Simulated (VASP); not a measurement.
Here is a VASP 6.6.1 calculation.

File POSCAR:

```
HfO2
1.0
    0.0000000000      2.5291823190      2.5291823190
    2.5291823190      0.0000000000      2.5291823190
    2.5291823190      2.5291823190      0.0000000000
Hf O
1 2
Direct
    0.0000000000      0.0000000000      0.0000000000
    0.2500000000      0.2500000000      0.2500000000
    0.7500000000      0.7500000000      0.7500000000
```

The input INCAR.step1:

```
PREC     = Accurate       # precision mode
ENCUT    = 660            # plane-wave cutoff, eV
ISMEAR   = 1              # smearing method
SIGMA    = 0.2            # smearing width, eV
LREAL    = False          # projectors in reciprocal space
LASPH    = True           # aspherical terms in the spheres
NELM     = 120            # most SCF steps
NBANDS   = 18             # bands
GGA      = PE             # functional
ALGO     = Normal         # electronic algorithm
EDIFF    = 1E-5           # SCF threshold, eV
LWAVE    = True           # write WAVECAR
LCHARG   = False          # write CHGCAR
GGA_COMPAT= False
```

File INCAR.step2:

```
PREC     = Accurate       # precision mode
ENCUT    = 660            # plane-wave cutoff, eV
EDIFF    = 1E-6           # SCF threshold, eV
ISMEAR   = 1              # smearing method
SIGMA    = 0.2            # smearing width, eV
LREAL    = False          # projectors in reciprocal space
LASPH    = True           # aspherical terms in the spheres
NELM     = 120            # most SCF steps
ALGO     = Normal         # electronic algorithm
ISIF     = 2              # what is computed and relaxed
LWAVE    = False          # write WAVECAR
LCHARG   = True           # write CHGCAR
METAGGA  = R2SCAN         # meta-GGA
LMIXTAU  = True         
LELF     = True           # ELF
LVHAR    = True         
NBANDS   = 18             # bands
ISTART   = 1            
GGA_COMPAT= False
```

The input KPOINTS:

```
regular mesh
0
Gamma
  6 6 6
```

Potentials or basis: VASP PAW PBE potentials, release 64 (Hf_pv, O).

The run is started by

```bash
$ cat potpaw_PBE.64/Hf_pv/POTCAR potpaw_PBE.64/O/POTCAR > POTCAR
$ cp INCAR.step1 INCAR
$ mpirun -np 1 vasp_std > vasp.out
$ cp INCAR.step2 INCAR
$ mpirun -np 1 vasp_std > vasp.out
```

What does it give for the band gap on the k mesh?

4.32 eV.

Estimate the pressure.

-4.3 GPa.

Caveat: the cell stands under tension; the PAW data sets were made with another functional, which shifts forces and pressure a little; spin-orbit coupling is left out, which moves the levels of the heavy elements. r2SCAN opens gaps a little over a GGA but as a rule still falls short of measured ones.

Cost: the r2SCAN single point behind this (3 atoms in its input) took 40 s of wall time on one MPI rank of Intel Xeon 8481C. The host was shared with other jobs.
